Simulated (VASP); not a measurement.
# SiGe in VASP: a series of runs

The runs below take SiGe through single point, with PBE+D3(BJ).

Everything below comes from runs of VASP 6.6.1. Logs are shortened: lines on timing, memory, paths and dates and some standing lists are left out, and cuts for length are marked.

### Step 1. The cell of the first run

The cell holds a slab with vacuum, 2 atoms: a = 3.901 Å, b = 3.901 Å, c = 18.485 Å, α = 90.00°, β = 90.00°, γ = 120.00°.

### Step 2. Single point, PBE+D3(BJ)

Input file INCAR:

```
SYSTEM = SiGe
PREC = Accurate
ENCUT = 410
EDIFF = 1E-6
ISMEAR = 0
SIGMA = 0.1
LREAL = .FALSE.
LASPH = .TRUE.
NELM = 120
ALGO = Normal
ISIF = 2
LWAVE = .FALSE.
LCHARG = .FALSE.
LDIPOL = .TRUE.
IDIPOL = 3
DIPOL = 0.5 0.5 0.459
GGA = PE
IVDW = 12
NBANDS = 16
GGA_COMPAT = .FALSE.
NELMDL = -8
```

Input file KPOINTS:

```
Automatic mesh
0
G
  9 9 1
  0 0 0
```

Input file POSCAR:

```
SiGe
1.0
    3.9009299137      0.0000000000      0.0000000000
   -1.9504649569      3.3783044037      0.0000000000
    0.0000000000      0.0000000000     18.4848139427
Si Ge
1 1
Direct
    0.0000000000      1.0000000000      0.4752449210
    0.3333333333      0.6666666667      0.4434345656
```

Potentials or basis: VASP PAW PBE potentials, release 64 (Si, Ge_d).

The run is started by

```sh
$ cat potpaw_PBE.64/Si/POTCAR potpaw_PBE.64/Ge_d/POTCAR > POTCAR
$ mpirun -np 1 vasp_std > vasp.out
```

OUTCAR:

```text
SYSTEM = SiGe
   PREC = Accurate
   ENCUT = 410
   EDIFF = 1E-6
   ISMEAR = 0
   LREAL = .FALSE.
   LASPH = .TRUE.
   NELM = 120
   ISIF = 2
   GGA = PE
   IVDW = 12
   NELMDL = -8
 IVDW          = 12

 ion  position               nearest neighbor table
   1  0.000  0.000  0.475-   2 2.33   2 2.33   2 2.33
   2  0.333  0.667  0.443-   1 2.33   1 2.33   1 2.33

  LATTYP: Found a hexagonal cell.
 ALAT       =     3.9009299137
 C/A-ratio  =     4.7385660219

  Lattice vectors:

 A1 = (   3.9009299137,   0.0000000000,   0.0000000000)
 A2 = (  -1.9504649569,   3.3783044037,   0.0000000000)
 A3 = (   0.0000000000,   0.0000000000,  18.4848139427)

Analysis of symmetry for initial positions (statically):
=====================================================================
 Subroutine PRICEL returns:
 Original cell was already a primitive cell.

 Routine SETGRP: Setting up the symmetry group for a
 hexagonal supercell.

 Subroutine GETGRP returns: Found  6 space group operations
 (whereof  6 operations were pure point group operations)
 out of a pool of 24 trial point group operations.

The static configuration has the point symmetry C_3v.

Analysis of symmetry for dynamics (positions and initial velocities):
=====================================================================
 Subroutine PRICEL returns:
 Original cell was already a primitive cell.

 Routine SETGRP: Setting up the symmetry group for a
 hexagonal supercell.

 Subroutine GETGRP returns: Found  6 space group operations
 (whereof  6 operations were pure point group operations)
 out of a pool of 24 trial point group operations.

The dynamic configuration has the point symmetry C_3v.

 Subroutine INISYM returns: Found  6 space group operations
 (whereof  6 operations are pure point group operations),
 and found     1 'primitive' translations

----------------------------------------------------------------------------------------

                                     Primitive cell

  volume of cell :     243.6027

  direct lattice vectors                    reciprocal lattice vectors
     3.900929914  0.000000000  0.000000000     0.256349133  0.148003241  0.000000000
    -1.950464957  3.378304404  0.000000000     0.000000000  0.296006482  0.000000000
     0.000000000  0.000000000 18.484813943     0.000000000  0.000000000  0.054098462

  length of vectors
     3.900929914  3.900929914 18.484813943     0.296006482  0.296006482  0.054098462

  position of ions in fractional coordinates (direct lattice)
[... 74 lines left out ...]
   POTIM  = 0.5000    time-step for ionic-motion
   TEBEG  =    0.0;   TEEND  =   0.0 temperature during run
   PSTRESS=    0.0 pullay stress
   NELECT =      18.0000    total number of electrons
   NUPDOWN=      -1.0000    fix difference up-down
   EMIN   =  10.00;   EMAX   =-10.00  energy-range for DOS
   EFERMI =   0.00;   METHOD = LEGACY
   ISMEAR =     0;   SIGMA  =   0.10  broadening in eV -4-tet -1-fermi 0-gaus
   EFERMI_NEDOS =   21; number of points for ismear=-14 and -15
   IALGO  =     38    algorithm
   IMIX   =      4    mixing-type and parameters
     AMIX     =   0.40;   BMIX     =  1.00
     AMIX_MAG =   1.60;   BMIX_MAG =  1.00
  volume/ion in A,a.u.               =     121.80       821.96
  Fermi-wavevector in a.u.,A,eV,Ry     =   0.686971  1.298187  6.420984  0.471929
  Thomas-Fermi vector in A             =   1.767352
   LORBIT       =      0    0 simple, 1 ext, 2 COOP (PROOUT), +10 PAW based schemes
   GGA     = PE    functional components
   LHFCALC =     F    Hartree Fock is set to
   AEXX    =    0.0000 exact exchange contribution
   IVDW    =    12    specifies the selected vdW correction
   LEPSILON=     F    determine dielectric tensor
   LRPA    =     F    only Hartree local field effects (RPA)
 non-spin polarized calculation
 Gauss-broadening in eV      SIGMA  =   0.10
  energy-cutoff  :      410.00
  volume of cell :      243.60
 maximum number of plane-waves:      4639
 NGX is ok and might be reduce to    28
   NGX = 13   NGY = 13   NGZ = 61

 dipolmoment           0.000000      0.000000     -0.000003 electrons x Angstroem

 number of electron      17.9999996 magnetization

 dipolmoment           0.000000      0.000000      0.007111 electrons x Angstroem

 Free energy of the ion-electron system (eV)
  ---------------------------------------------------
  ext. energy  EPLUGINS =         0.00000000
  ---------------------------------------------------
  free energy    TOTEN  =        -8.75823719 eV

  energy without entropy =       -8.75545477  energy(sigma->0) =       -8.75684598

 E-fermi :  -2.7998     XC(G=0):  -2.4253

 val. band max:       -2.8034545237   @ k =   0.3333   0.3333   0.0000
 cond. band min:      -2.7961584156   @ k =   0.3333   0.3333   0.0000
 fundamental gap:      0.0072961081
 Fermi energy:        -2.7998064696

 k-point     1 :       0.0000    0.0000    0.0000
  band No.  band energies     occupation
      1     -27.1841      2.00000
      2     -27.1521      2.00000
      3     -27.1521      2.00000
      4     -27.1079      2.00000
      5     -27.1079      2.00000
      6     -14.1586      2.00000
[... 205 lines left out ...]
      3     -27.1534      2.00000
      4     -27.1051      2.00000
      5     -27.1012      2.00000
      6     -11.3247      2.00000
[... 8 lines left out ...]
     15       4.1822      0.00000
     16       4.4497      0.00000

------------------------ aborting loop because EDIFF is reached ----------------------------------------

 vacuum level on the upper side and lower side of the slab       (xc-potential included)        -0.077        -0.168

 Edisp (eV)   -0.34863

 E8    (eV) :    -0.1606

  FORCE on cell =-STRESS in cart. coord.  units (eV):
  Direction    XX          YY          ZZ          XY          YZ          ZX
  --------------------------------------------------------------------------------------
  -------------------------------------------------------------------------------------
  Total       0.29291     0.29291    -0.04573    -0.00000    -0.00000     0.00000
  in kB       1.92645     1.92645    -0.30077    -0.00000    -0.00000     0.00000
  external pressure =        1.18 kB  Pullay stress =        0.00 kB

 VOLUME and BASIS-vectors are now :
 -----------------------------------------------------------------------------
  energy-cutoff  :      410.00
  volume of cell :      243.60
      direct lattice vectors                 reciprocal lattice vectors
     3.900929914  0.000000000  0.000000000     0.256349133  0.148003241  0.000000000
    -1.950464957  3.378304404  0.000000000     0.000000000  0.296006482  0.000000000
     0.000000000  0.000000000 18.484813943     0.000000000  0.000000000  0.054098462

 POSITION                                       TOTAL-FORCE (eV/Angst)
 -----------------------------------------------------------------------------------
      0.00000      0.00000      8.78481        -0.000000      0.000000      0.024461
     -0.00000      2.25220      8.19681         0.000000     -0.000000     -0.024461
 -----------------------------------------------------------------------------------
    total drift:                                0.000002     -0.000002     -0.000607

  FREE ENERGIE OF THE ION-ELECTRON SYSTEM (eV)
  ---------------------------------------------------
  free  energy   TOTEN  =        -9.1068689001 eV

  energy  without entropy=       -9.1040864841  energy(sigma->0) =       -9.10547769

 vacuum level on the upper side and lower side of the slab         1.686         1.595
```

OSZICAR:

```text
N       E                     dE             d eps       ncg     rms          rms(c)
DAV:   1     0.839926763963E+02    0.83993E+02   -0.76630E+03   424   0.910E+02
DAV:   2     0.435166964273E+00   -0.83558E+02   -0.80040E+02   456   0.210E+02
DAV:   3    -0.863149612604E+01   -0.90667E+01   -0.90407E+01   544   0.797E+01
[... 16 lines left out ...]
DAV:  20    -0.875819110888E+01   -0.28390E-04   -0.14061E-06   384   0.371E-03    0.717E-04
DAV:  21    -0.875822363375E+01   -0.32525E-04   -0.25569E-06   392   0.340E-03    0.551E-04
DAV:  22    -0.875823161228E+01   -0.79785E-05   -0.15497E-07   336   0.135E-03    0.326E-04
DAV:  23    -0.875823658653E+01   -0.49742E-05   -0.22213E-07   328   0.124E-03    0.152E-04
DAV:  24    -0.875823718755E+01   -0.60102E-06   -0.17127E-08   344   0.585E-04
   1 F= -.91068689E+01 E0= -.91054777E+01  d E =-.278242E-02
```

stdout:

```text
POSCAR found type information on POSCAR SiGe
 POSCAR found :  2 types and       2 ions
 scaLAPACK will be used
 LDA part: xc-table for (Slater+PW92), standard interpolation
 POSCAR, INCAR and KPOINTS ok, starting setup
 FFT: planning ... GRIDC
 FFT: planning ... GRID_SOFT
 FFT: planning ... GRID
 WAVECAR not read
 entering main loop
```

It took 55 s on 1 thread of AMD EPYC 7R43 (Zen 3), shared host; peak memory 0.27 GiB.

Results:

| Item | Value |
| --- | --- |
| Free energy | -9.1069 eV |
| Largest force | 0.024 eV/Å |
| Dispersion energy per atom | -0.174 eV |

Forces in eV/Å, atoms in the order of the input:
```
Si   0.000  0.000  0.024
Ge   0.000  0.000 -0.024
```

Levels at points of the mesh, in eV from the Fermi level:
```tsv
k point	band 5	band 6	band 7	band 8	band 9	band 10	band 11	band 12	band 13	band 14
(0.00, 0.00, 0.00)	-24.31	-11.36	-3.31	-0.77	-0.77	1.40	2.40	3.56	3.56	4.32
```

### Step 3. Single point, PBE+D3(BJ)

Input file INCAR:

```
ALGO = Normal
DIPOL = 0.5 0.5 0.459
EDIFF = 1E-6
ENCUT = 410
GGA = PE
GGA_COMPAT = False
IDIPOL = 3
ISIF = 2
ISMEAR = 0
IVDW = 12
LASPH = True
LCHARG = False
LDIPOL = True
LREAL = False
LWAVE = False
NBANDS = 16
NELM = 120
NELMDL = -8
PREC = Accurate
SIGMA = 0.1
```

Input file KPOINTS:

```
k-points
0
Gamma
  9 9 1
```

POSCAR is that of step 2.

Potentials or basis: VASP PAW PBE potentials, release 64 (Si, Ge_d).

The run is started by

```sh
$ cat potpaw_PBE.64/Si/POTCAR potpaw_PBE.64/Ge_d/POTCAR > POTCAR
$ mpirun -np 1 vasp_std > vasp.out
```

Wall time 56 s (1 thread of AMD EPYC 7R43 (Zen 3), shared host); peak memory 0.27 GiB.

The run converged. Its results:

```yaml
Free_energy: -9.1069 eV
Largest_force: 0.024 eV/Å
Dispersion_energy_per_atom: -0.174 eV
```

Forces on the atoms (eV/Å):
```
Si   0.000  0.000  0.024
Ge   0.000  0.000 -0.024
```

Levels at points of the mesh, in eV from the Fermi level:
| k point | band 5 | band 6 | band 7 | band 8 | band 9 | band 10 | band 11 | band 12 | band 13 | band 14 |
| --- | --- | --- | --- | --- | --- | --- | --- | --- | --- | --- |
| (0.00, 0.00, 0.00) | -24.31 | -11.36 | -3.31 | -0.77 | -0.77 | 1.40 | 2.40 | 3.56 | 3.56 | 4.32 |
